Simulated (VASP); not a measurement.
# SiSO in VASP: single point with PBE+D3(BJ)

Aim: the single point of SiSO with PBE+D3(BJ).

All numbers are computed with VASP 6.6.1; they aren't measurements. Logs are shortened: lines on timing, memory, paths and dates and some standing lists are left out, and cuts for length are marked.

## (1) The cell of the first run

The cell holds a slab with vacuum, 3 atoms: a = 2.992 Å, b = 2.992 Å, c = 32.000 Å, α = 90.00°, β = 90.00°, γ = 120.00°.

## (2) Single point, PBE+D3(BJ), non-collinear spin, zero start, spin-orbit coupling

INCAR reads:

```
SYSTEM = SiSO
PREC = Accurate
ENCUT = 520
EDIFF = 1E-6
ISMEAR = 0
SIGMA = 0.02
LREAL = .FALSE.
LASPH = .TRUE.
NELM = 150
ALGO = Normal
ISIF = 2
LWAVE = .FALSE.
LCHARG = .TRUE.
MAGMOM = 0 0 0 0 0 0 0 0 0
LORBIT = 11
LSORBIT = .TRUE.
GGA_COMPAT = .FALSE.
LORBMOM = .TRUE.
LDIPOL = .TRUE.
IDIPOL = 3
DIPOL = 0.5 0.5 0.500
GGA = PE
IVDW = 12
LVHAR = .TRUE.
LVACPOTAV = .TRUE.
NBANDS = 29
```

KPOINTS reads:

```
Automatic mesh
0
G
  12 12 1
  0 0 0
```

POSCAR reads:

```
SiSO
1.0
    2.9922009818      0.0000000000      0.0000000000
   -1.4961004909      2.5913220635      0.0000000000
    0.0000000000      0.0000000000     32.0000000000
Si O S
1 1 1
Direct
    0.0000000000      0.0000000000      0.5052057216
    0.3333333333      0.6666666667      0.5325462081
    0.6666666667      0.3333333333      0.4622480703
```

Potentials or basis: VASP PAW PBE potentials, release 64 (Si, O, S).

Started as:

```
$ cat potpaw_PBE.64/Si/POTCAR potpaw_PBE.64/O/POTCAR potpaw_PBE.64/S/POTCAR > POTCAR
$ mpirun -np 1 vasp_ncl > vasp.out
```

OUTCAR:

```text
SYSTEM = SiSO
   PREC = Accurate
   ENCUT = 520
   EDIFF = 1E-6
   ISMEAR = 0
   LREAL = .FALSE.
   LASPH = .TRUE.
   NELM = 150
   ISIF = 2
   LORBIT = 11
   LSORBIT = .TRUE.
   GGA = PE
   IVDW = 12
 IVDW          = 12

 ion  position               nearest neighbor table
   1  0.000  0.000  0.505-   2 1.94   2 1.94   2 1.94   3 2.21   3 2.21   3 2.21
   2  0.333  0.667  0.533-   1 1.94   1 1.94   1 1.94
   3  0.667  0.333  0.462-   1 2.21   1 2.21   1 2.21

  LATTYP: Found a hexagonal cell.
 ALAT       =     2.9922009818
 C/A-ratio  =    10.6944687856

  Lattice vectors:

 A1 = (   2.9922009818,   0.0000000000,   0.0000000000)
 A2 = (  -1.4961004909,   2.5913220635,   0.0000000000)
 A3 = (   0.0000000000,   0.0000000000,  32.0000000000)

Analysis of symmetry for initial positions (statically):
=====================================================================
 Subroutine PRICEL returns:
 Original cell was already a primitive cell.

 Routine SETGRP: Setting up the symmetry group for a
 hexagonal supercell.

 Subroutine GETGRP returns: Found  6 space group operations
 (whereof  6 operations were pure point group operations)
 out of a pool of 24 trial point group operations.

The static configuration has the point symmetry C_3v.

Analysis of symmetry for dynamics (positions and initial velocities):
=====================================================================
 Subroutine PRICEL returns:
 Original cell was already a primitive cell.

 Routine SETGRP: Setting up the symmetry group for a
 hexagonal supercell.

 Subroutine GETGRP returns: Found  6 space group operations
 (whereof  6 operations were pure point group operations)
 out of a pool of 24 trial point group operations.

The dynamic configuration has the point symmetry C_3v.

Analysis of structural, dynamic, and magnetic symmetry:
=====================================================================
 Subroutine PRICEL returns:
 Original cell was already a primitive cell.

 Routine SETGRP: Setting up the symmetry group for a
 hexagonal supercell.

 Subroutine GETGRP returns: Found  6 space group operations
 (whereof  6 operations were pure point group operations)
 out of a pool of 24 trial point group operations.

The overall configuration has the point symmetry C_3v.

 Subroutine INISYM returns: Found  6 space group operations
 (whereof  6 operations are pure point group operations),
 and found     1 'primitive' translations

----------------------------------------------------------------------------------------

                                     Primitive cell

  volume of cell :     248.1202

  direct lattice vectors                    reciprocal lattice vectors
     2.992200982  0.000000000  0.000000000     0.334202150  0.192951701  0.000000000
    -1.496100491  2.591322063  0.000000000     0.000000000  0.385903402  0.000000000
     0.000000000  0.000000000 32.000000000     0.000000000  0.000000000  0.031250000

  length of vectors
     2.992200982  2.992200982 32.000000000     0.385903402  0.385903402  0.031250000

  position of ions in fractional coordinates (direct lattice)
     0.000000000  0.000000000  0.505205722
     0.333333333  0.666666667  0.532546208
     0.666666667  0.333333333  0.462248070

  ion indices of the primitive-cell ions
   primitive index   ion index
                 1           1
                 2           2
                 3           3

----------------------------------------------------------------------------------------

 KPOINTS: Automatic mesh

Automatic generation of k-mesh.
 Grid dimensions read from file:
 generate k-points for:   12   12    1

 Generating k-lattice:

  Cartesian coordinates                     Fractional coordinates (reciprocal lattice)
     0.027850179  0.016079308  0.000000000     0.083333333  0.000000000  0.000000000
     0.000000000  0.032158617  0.000000000     0.000000000  0.083333333  0.000000000
     0.000000000  0.000000000  0.031250000     0.000000000  0.000000000  1.000000000

  Length of vectors
     0.032158617  0.032158617  0.031250000

  Shift w.r.t. Gamma in fractional coordinates (k-lattice)
     0.000000000  0.000000000  0.000000000

 Subroutine IBZKPT returns following result:
 ===========================================

 Found     31 irreducible k-points:

 Following reciprocal coordinates:
            Coordinates               Weight
  0.000000  0.000000  0.000000      1.000000
  0.083333  0.000000  0.000000      3.000000
 -0.083333 -0.000000  0.000000      3.000000
  0.166667  0.000000  0.000000      3.000000
 -0.166667 -0.000000  0.000000      3.000000
  0.250000 -0.000000  0.000000      3.000000
[... 16 lines left out ...]
  0.250000  0.166667  0.000000      6.000000
 -0.250000 -0.166667  0.000000      6.000000
 [... further k-points ...]
   k-points           NKPTS =     31   k-points in BZ     NKDIM =     31   number of bands    NBANDS=     29
[... 34 lines left out ...]
   IALGO  =     38    algorithm
   IMIX   =      4    mixing-type and parameters
     AMIX     =   0.40;   BMIX     =  1.00
     AMIX_MAG =   1.60;   BMIX_MAG =  1.00
  volume/ion in A,a.u.               =      82.71       558.13
  Fermi-wavevector in a.u.,A,eV,Ry     =   0.656489  1.240584  5.863809  0.430978
  Thomas-Fermi vector in A             =   1.727697
   LORBIT       =     11    0 simple, 1 ext, 2 COOP (PROOUT), +10 PAW based schemes
   GGA     = PE    functional components
   LHFCALC =     F    Hartree Fock is set to
   AEXX    =    0.0000 exact exchange contribution
   IVDW    =    12    specifies the selected vdW correction
   LEPSILON=     F    determine dielectric tensor
   LRPA    =     F    only Hartree local field effects (RPA)
 Gauss-broadening in eV      SIGMA  =   0.02
  energy-cutoff  :      520.00
  volume of cell :      248.12
 maximum number of plane-waves:     13582
 NGX is ok and might be reduce to    24
   NGX = 11   NGY = 11   NGZ =119

 dipolmoment           0.000000      0.000000     -0.000003 electrons x Angstroem

 number of electron      16.0000004 magnetization       0.0000000      0.0000000      0.0000000

 number of electron      16.0000004 magnetization       0.0000000     -0.0000000      0.0000000

 number of electron      16.0000004 magnetization       0.0000000     -0.0000000     -0.0000000

 dipolmoment           0.000000      0.000000      0.023177 electrons x Angstroem

 Free energy of the ion-electron system (eV)
  ---------------------------------------------------
  ext. energy  EPLUGINS =         0.00000000
  ---------------------------------------------------
  free energy    TOTEN  =       -17.90681461 eV

  energy without entropy =      -17.90681461  energy(sigma->0) =      -17.90681461

 E-fermi :  -3.3223     XC(G=0):  -1.9811

 val. band max:       -3.4375810153   @ k =   0.0000   0.0000   0.0000
 cond. band min:      -2.2194411198   @ k =   0.0000   0.0000   0.0000
 fundamental gap:      1.2181398955
 Fermi energy:        -3.3223187407

 k-point     1 :       0.0000    0.0000    0.0000
  band No.  band energies     occupation
      1     -24.5259      1.00000
      2     -24.5259      1.00000
      3     -19.0879      1.00000
      4     -19.0879      1.00000
      5     -10.5183      1.00000
      6     -10.5183      1.00000
[... 733 lines left out ...]
     27       4.7228      0.00000
     28       4.7257      0.00000

 [... further k-points ...]

 [bands above 28 left out]

------------------------ aborting loop because EDIFF is reached ----------------------------------------

 vacuum level on the upper side and lower side of the slab       (xc-potential included)         0.054        -0.294

 Edisp (eV)   -0.58387

 E8    (eV) :    -0.2289

  FORCE on cell =-STRESS in cart. coord.  units (eV):
  Direction    XX          YY          ZZ          XY          YZ          ZX
  --------------------------------------------------------------------------------------
  -------------------------------------------------------------------------------------
  Total      -0.00018    -0.00018    -0.07122     0.00000    -0.00000     0.00000
  in kB      -0.00113    -0.00113    -0.45989     0.00000    -0.00000     0.00000
  external pressure =       -0.15 kB  Pullay stress =        0.00 kB

 VOLUME and BASIS-vectors are now :
 -----------------------------------------------------------------------------
  energy-cutoff  :      520.00
  volume of cell :      248.12
      direct lattice vectors                 reciprocal lattice vectors
     2.992200982  0.000000000  0.000000000     0.334202150  0.192951701  0.000000000
    -1.496100491  2.591322063  0.000000000     0.000000000  0.385903402  0.000000000
     0.000000000  0.000000000 32.000000000     0.000000000  0.000000000  0.031250000

 POSITION                                       TOTAL-FORCE (eV/Angst)
 -----------------------------------------------------------------------------------
      0.00000      0.00000     16.16658        -0.000000      0.000000     -0.049324
     -0.00000      1.72755     17.04148        -0.000000      0.000000      0.013249
      1.49610      0.86377     14.79194         0.000000      0.000000      0.036075
 -----------------------------------------------------------------------------------
    total drift:                                0.000000     -0.000000     -0.000270

  FREE ENERGIE OF THE ION-ELECTRON SYSTEM (eV)
  ---------------------------------------------------
  free  energy   TOTEN  =       -18.4906843954 eV

  energy  without entropy=      -18.4906843954  energy(sigma->0) =      -18.49068440

 vacuum level on the upper side and lower side of the slab         2.241         1.701

 orbital moment (x)

 # of ion     p       tot
 --------------------------------
  1         0.000   0.000
  2        -0.000  -0.000
  3        -0.000  -0.000
 --------------------------------
            0.000   0.000

 orbital moment (y)

 # of ion     p       tot
 --------------------------------
  1        -0.000  -0.000
  2         0.000   0.000
  3         0.000   0.000
 --------------------------------
            0.000   0.000

 orbital moment (z)

 # of ion     p       tot
 --------------------------------
  1         0.000   0.000
  2         0.000   0.000
  3         0.000   0.000
 --------------------------------
            0.000   0.000

 Spin-Orbit-Coupling matrix elements

 Ion:    1  E_soc:     -0.0002549
 l=   1
     0.0000000    -0.0000432    -0.0000410
    -0.0000432     0.0000000    -0.0000432
    -0.0000410    -0.0000432     0.0000000
 l=   2
     0.0000000     0.0000000     0.0000000     0.0000000     0.0000000
     0.0000000     0.0000000     0.0000000     0.0000000     0.0000000
     0.0000000     0.0000000     0.0000000     0.0000000     0.0000000
     0.0000000     0.0000000     0.0000000     0.0000000     0.0000000
     0.0000000     0.0000000     0.0000000     0.0000000     0.0000000
 l=   3
     0.0000000     0.0000000     0.0000000     0.0000000     0.0000000     0.0000000     0.0000000
     0.0000000     0.0000000     0.0000000     0.0000000     0.0000000     0.0000000     0.0000000
     0.0000000     0.0000000     0.0000000     0.0000000     0.0000000     0.0000000     0.0000000
     0.0000000     0.0000000     0.0000000     0.0000000     0.0000000     0.0000000     0.0000000
[... 29 lines left out ...]
 l=   2
     0.0000000     0.0000000     0.0000000     0.0000000     0.0000000
     0.0000000     0.0000000     0.0000000     0.0000000     0.0000000
     0.0000000     0.0000000     0.0000000     0.0000000     0.0000000
     0.0000000     0.0000000     0.0000000     0.0000000     0.0000000
     0.0000000     0.0000000     0.0000000     0.0000000     0.0000000
 l=   3
     0.0000000     0.0000000     0.0000000     0.0000000     0.0000000     0.0000000     0.0000000
     0.0000000     0.0000000     0.0000000     0.0000000     0.0000000     0.0000000     0.0000000
     0.0000000     0.0000000     0.0000000     0.0000000     0.0000000     0.0000000     0.0000000
     0.0000000     0.0000000     0.0000000     0.0000000     0.0000000     0.0000000     0.0000000
     0.0000000     0.0000000     0.0000000     0.0000000     0.0000000     0.0000000     0.0000000
     0.0000000     0.0000000     0.0000000     0.0000000     0.0000000     0.0000000     0.0000000
     0.0000000     0.0000000     0.0000000     0.0000000     0.0000000     0.0000000     0.0000000

 total charge

# of ion       s       p       d       tot
------------------------------------------
    1        0.628   0.787   0.000   1.416
    2        1.563   3.450   0.000   5.013
    3        1.359   2.485   0.000   3.844
--------------------------------------------------
tot          3.551   6.722   0.000  10.273

 magnetization (x)

# of ion       s       p       d       tot
------------------------------------------
    1        0.000   0.000   0.000   0.000
    2        0.000   0.000   0.000   0.000
    3        0.000  -0.000   0.000  -0.000
--------------------------------------------------
tot          0.000  -0.000   0.000   0.000

 magnetization (y)

# of ion       s       p       d       tot
------------------------------------------
    1        0.000  -0.000   0.000  -0.000
    2        0.000   0.000   0.000   0.000
    3        0.000   0.000   0.000   0.000
--------------------------------------------------
tot          0.000  -0.000   0.000   0.000

 magnetization (z)

# of ion       s       p       d       tot
------------------------------------------
    1        0.000   0.000   0.000   0.000
    2        0.000   0.000   0.000   0.000
    3        0.000   0.000   0.000   0.000
--------------------------------------------------
tot          0.000   0.000   0.000   0.000
```

Wall time 13 min (1 thread of Intel Xeon 6975P-C (Granite Rapids), shared host); peak memory 1.1 GiB.

What came out:

```yaml
Free_energy: -18.4907 eV
Largest_force: 0.049 eV/Å
Net_moment: 0.00 μB per cell
Valence_electrons_inside_the_program's_atomic_spheres: Si 1.42; O 5.01; S 3.84
Dispersion_energy_per_atom: -0.195 eV
Work_function_of_the_upper_face: 5.56 eV
Work_function_of_the_lower_face: 5.02 eV
```

Forces in eV/Å, atoms in the order of the input:
```
Si   0.000  0.000 -0.049
O    0.000  0.000  0.013
S    0.000  0.000  0.036
```

Moments on the atoms (μB; x, y, z):
```
Si  0.00 0.00 0.00
O   0.00 0.00 0.00
S   0.00 0.00 0.00
```
